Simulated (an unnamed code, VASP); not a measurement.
# MoS2: VASP beside the unnamed code

```
CELL_PARAMETERS angstrom
3.22746 0.00000 0.00000
-1.61373 2.79507 0.00000
0.00000 0.00000 6.31247
ATOMIC_POSITIONS crystal
Mo 0.00000 0.00000 0.50000
S 0.66667 0.33333 0.74468
S 0.33333 0.66667 0.25532
```

Alike in both runs: task single point; functional PBE-based screened hybrid with a share of 0.05 of exact exchange and HFSCREEN = 0.2; k mesh 5 × 5 × 2; occupations fermi-dirac, width 0.05 eV; no spin polarisation.

|  | VASP | unnamed code |
| --- | --- | --- |
| version | VASP 6.6.1 | unnamed code |
| potentials or method | VASP PAW PBE potentials, release 64 (Mo_sv, S) | unnamed-code PAW |
| plane-wave cutoff (eV) | 520 | 420 |
| valence electrons in the cell | 26 | 26 |

|  | VASP | unnamed code | unnamed code less VASP |
| --- | --- | --- | --- |
| gap on the k mesh at the Fermi level (eV) | none | none | - |
| pressure (GPa) | 0.2 | 0.3 | +0.13 |
| traceless stress, the component that is largest in VASP (GPa) | 0.16 | 0.17 | +0.015 |
| rms of the force components (eV/Å) | 0.008 | 0.013 | +0.0051 |

VASP's potentials were made for PBE, not for PBE-based screened hybrid. Atom by atom the forces differ by 0.005 eV/Å (rms over components). A gap of «none» marks a metal or a gap that the smearing closes.

The k mesh is coarse, so the values compare programs but aren't converged.

How long it took:

|  | VASP | unnamed code |
| --- | --- | --- |
| wall time | not given | 8.2 s |
| run on | 1 core | 2 threads |
| processor | Intel Xeon 6975P-C (Granite Rapids) | Intel Xeon 6975P-C (Granite Rapids) |
| launch command | `mpirun -np 1 vasp_std > vasp.out` | `dft run input.yaml --threads 2 --pin off --max-ram 5632MiB --backend cpu --events-out ev --progress --plain --runs-dir out` |

Each time is that of a single run on a host shared with other jobs, which can slow it. A time includes anything else that the run computed. The unnamed code was a development build. These times show the scale of the cost.
